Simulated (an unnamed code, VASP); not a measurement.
## One calculation of BaZrO3, two programs

```
Ba Zr O
1.0
     4.10568    0.00000    0.00000
     0.00000    4.10568    0.00000
     0.00000    0.00000    4.10568
Ba Zr O
1 1 3
Direct
  0.00000 0.00000 0.00000
  0.50000 0.50000 0.50000
  0.00000 0.50000 0.50000
  0.50000 0.00000 0.50000
  0.50000 0.50000 0.00000
```

Change from the starting cell: hydrostatic strain -2.4%.

Alike in both runs: task single point; functional PBE; k mesh 6 × 6 × 6; occupations fermi-dirac, width 0.02 eV; no spin polarisation.

|  | VASP | unnamed code |
| --- | --- | --- |
| version | VASP 6.6.1 | unnamed code |
| potentials or method | VASP PAW PBE potentials, release 64 (Ba_sv, Zr_sv, O) | plane waves, PAW |
| plane-wave cutoff (eV) | 520 | 420 |
| valence electrons in the cell | 40 | 40 |

```csv
,VASP,unnamed code,unnamed code less VASP
gap on the k mesh at the Fermi level (eV),3.32,3.38,+0.060
pressure (GPa),17.2,15.9,-1.36
```

Neither program's run includes spin-orbit coupling.

Time and hardware:

- unnamed code: 0.71 s of wall time on 4 threads of an Intel Xeon Platinum 8488C (Sapphire Rapids), started by `dft run input.yaml --threads 4 --pin off --max-ram 4608MiB --backend cpu --events-out ev --progress --plain --runs-dir out`.

Each time is that of a single run on a host shared with other jobs, which can slow it. A run may also have computed things that aren't shown. The unnamed code was a development build. These times show the scale of the cost.
